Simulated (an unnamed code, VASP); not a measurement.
## Ge2Cl in VASP and in the unnamed code

File INCAR:

```
  PREC = Accurate
  ENCUT = 520
  EDIFF = 1E-6
  ISMEAR = -1
  SIGMA = 0.1
  LREAL = F
  LASPH = T
  NELM = 80
  ALGO = Normal
  ISIF = 2
  LWAVE = F
  LCHARG = F
  GGA = PE
  NBANDS = 82
  KPAR = 2
```

KPOINTS

```
regular mesh
0
Gamma
  5 9 4
```

POSCAR

```
Ge2Cl
1.0
    6.8154730000      0.0000000000      0.0000000000
    0.0000000000      3.7080560000      0.0000000000
    0.0000000000      0.0000000000      9.2212500000
Ge Cl
8 4
Direct
    0.8650000000      0.2500000000      0.0407000000
    0.6350000000      0.7500000000      0.5407000000
    0.3650000000      0.2500000000      0.4593000000
    0.1350000000      0.7500000000      0.9593000000
    0.9369000000      0.2500000000      0.6319000000
    0.5631000000      0.7500000000      0.1319000000
    0.4369000000      0.2500000000      0.8681000000
    0.0631000000      0.7500000000      0.3681000000
    0.2498000000      0.2500000000      0.1716000000
    0.2502000000      0.7500000000      0.6716000000
    0.7498000000      0.2500000000      0.3284000000
    0.7502000000      0.7500000000      0.8284000000
```

Input for the unnamed code:

```yaml
crystal:
  lattice:
    - [6.815473, 0.0, 0.0]
    - [0.0, 3.708056, 0.0]
    - [0.0, 0.0, 9.22125]
  atoms:
    - { symbol: Ge, position: [0.865, 0.25, 0.0407] }
    - { symbol: Ge, position: [0.635, 0.75, 0.5407] }
    - { symbol: Ge, position: [0.365, 0.25, 0.4593] }
    - { symbol: Ge, position: [0.135, 0.75, 0.9593] }
    - { symbol: Cl, position: [0.2498, 0.25, 0.1716] }
    - { symbol: Cl, position: [0.2502, 0.75, 0.6716] }
    - { symbol: Cl, position: [0.7498, 0.25, 0.3284] }
    - { symbol: Cl, position: [0.7502, 0.75, 0.8284] }
    - { symbol: Ge, position: [0.9369, 0.25, 0.6319] }
    - { symbol: Ge, position: [0.5631, 0.75, 0.1319] }
    - { symbol: Ge, position: [0.4369, 0.25, 0.8681] }
    - { symbol: Ge, position: [0.0631, 0.75, 0.3681] }
  symmetry: { tolerance: 0.0003 }
kpoints:
  mp_grid: { grid: [5, 9, 4], shift: [0, 0, 0] }
  band_path:
    path:
      - [0.0, 0.0, 0.0]
      - [0.5, 0.0, 0.0]
      - [0.5, 0.5, 0.0]
      - [0.0, 0.5, 0.0]
      - [0.0, 0.0, 0.0]
      - [0.0, 0.0, 0.5]
      - [0.5, 0.0, 0.5]
      - [0.5, 0.5, 0.5]
      - [0.0, 0.5, 0.5]
      - [0.0, 0.0, 0.5]
      - [0.5, 0.0, 0.0]
    npoints: 6
magnetization:
  spin_polarized: false
scf:
  occupations: { method: fermi_dirac }
  lower_state_search: "off"
  max_iter: 200
hamiltonian:
  pseudopotentials: { kind: paw }
  xc: pbe
basis:
  ecutwfc: 420
  fft_grid_basis: typed
output:
  forces: true
  stress: true
  eigenvalues: true
  bader: true
  populations: true
  elf: true
  write_potential: true
  volumetric_format: npy
  dos:
    e_range: [-12, 8]
    de: 0.05
    projected: { site_lists: { Cl: [Cl], Ge: [Ge] } }
checkpoint:
  read: saved_state
```

Alike in both runs: task single point; functional PBE; k mesh 5 × 9 × 4; no spin polarisation.

|  | VASP | unnamed code |
| --- | --- | --- |
| version | VASP 6.6.1 | unnamed code |
| potentials or method | VASP PAW PBE potentials, release 64 (Ge_d, Cl) | PAW plane waves |
| plane-wave cutoff (eV) | 520 | 420 |
| occupations | fermi-dirac, width 0.1 eV | fermi-dirac |
| valence electrons in the cell | 140 | 140 |

|  | VASP | unnamed code | unnamed code less VASP |
| --- | --- | --- | --- |
| pressure (GPa) | 7.1 | 7.1 | +0.01 |
| rms of the force components (eV/Å) | 0.376 | 0.375 | -0.0005 |
